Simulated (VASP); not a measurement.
Write the native input for VASP 6.6.1 that does the following.

```yaml
Task: single point
Functional: PBE
Potentials_or_basis: VASP PAW PBE potentials, release 64 (In_d, Ga_d, N)
Cutoff: 520 eV
k_mesh: 6 × 6 × 4
Occupations: gaussian, width 0.1 eV
Spin: collinear spin, ferromagnetic start
Starting_moments: "[0.0, 0.0, 1.0] μB"
Dipole_correction: no
Further_INCAR_settings: ALGO = Normal; EDIFF = 1e-07; NBANDS = 26
```

The structure of InGaN lies in POSCAR:

```
InGaN
1.0
    4.2112452100      0.0000000000      0.0000000000
   -2.1056226000      3.6470453300      0.0000000000
    0.0000000000      0.0000000000      3.7989559000
In Ga N
1 1 1
Direct
    0.3333333300      0.6666666700      0.5000000000
    0.0000000000      0.0000000000      0.5000000000
    0.6666666700      0.3333333300      0.0000000000
```

The cell was generated, and may not be a known phase.

These files were run (other wordings do the same):

INCAR

```
PREC = Accurate ; ENCUT = 520
EDIFF = 1E-7 ; ISMEAR = 0
SIGMA = 0.1 ; LREAL = False
LASPH = True ; NELM = 150
ALGO = Normal ; ISIF = 2
LWAVE = False ; LCHARG = False
ISPIN = 2 ; MAGMOM = 0 0 1
LORBIT = 11 ; GGA = PE
NBANDS = 26
```

KPOINTS

```
regular mesh
0
Gamma
  6 6 4
```

Potentials or basis: VASP PAW PBE potentials, release 64 (In_d, Ga_d, N).

Command:

```sh
$ cat potpaw_PBE.64/In_d/POTCAR potpaw_PBE.64/Ga_d/POTCAR potpaw_PBE.64/N/POTCAR > POTCAR
$ mpirun -np 1 vasp_std > vasp.out
```

Results of the run:

The pressure is 5.1 GPa and the net moment is 0.93 μB per cell. The site moments are In -0.03; Ga -0.03; N +0.77 μB and the valence electrons inside the program's atomic spheres are In 11.52; Ga 11.67; N 3.35.

Caveat: the k points lie up to 0.41 Å⁻¹ apart.

Run time: 41 s on 1 thread of AMD EPYC 9R45 (Zen 5), with other jobs on the host, peak memory 0.19 GiB.
